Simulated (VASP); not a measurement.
A run of VASP 6.6.1 is set up as follows.

Contents of INCAR:

```
SYSTEM = Se
PREC = Accurate
ENCUT = 520
EDIFF = 1E-7
ISMEAR = -1
SIGMA = 0.05
LREAL = .False.
LASPH = .True.
NELM = 80
ALGO = Normal
ISIF = 2
LWAVE = .False.
LCHARG = .False.
GGA = PE
NBANDS = 9
```

KPOINTS

```
Automatic mesh
0
Gamma
  17 17 17
  0 0 0
```

File POSCAR:

```
Se
1.0
    2.7928921756      0.0000000000      0.0000000000
    0.0000000000      2.7928921756      0.0000000000
    0.0000000000      0.0000000000      2.7928921756
Se
1
Direct
    0.0000000000      0.0000000000      0.0000000000
```

Potentials or basis: VASP PAW PBE potentials, release 64 (Se).

The run is started by

```sh
$ cat potpaw_PBE.64/Se/POTCAR > POTCAR
$ mpirun -np 1 vasp_std > vasp.out
```

Task: What does it give for the pressure?

Result: 3.2 GPa.

Task: Estimate the band gap on the k mesh.

Result: Zero (band 3 reaches 8.08 eV, above the bottom of band 4 at 1.72 eV).

The PBE single point behind this took 16 s on one MPI rank of AMD EPYC 9R45 (Zen 5). The host was shared with other jobs, which can slow a run.
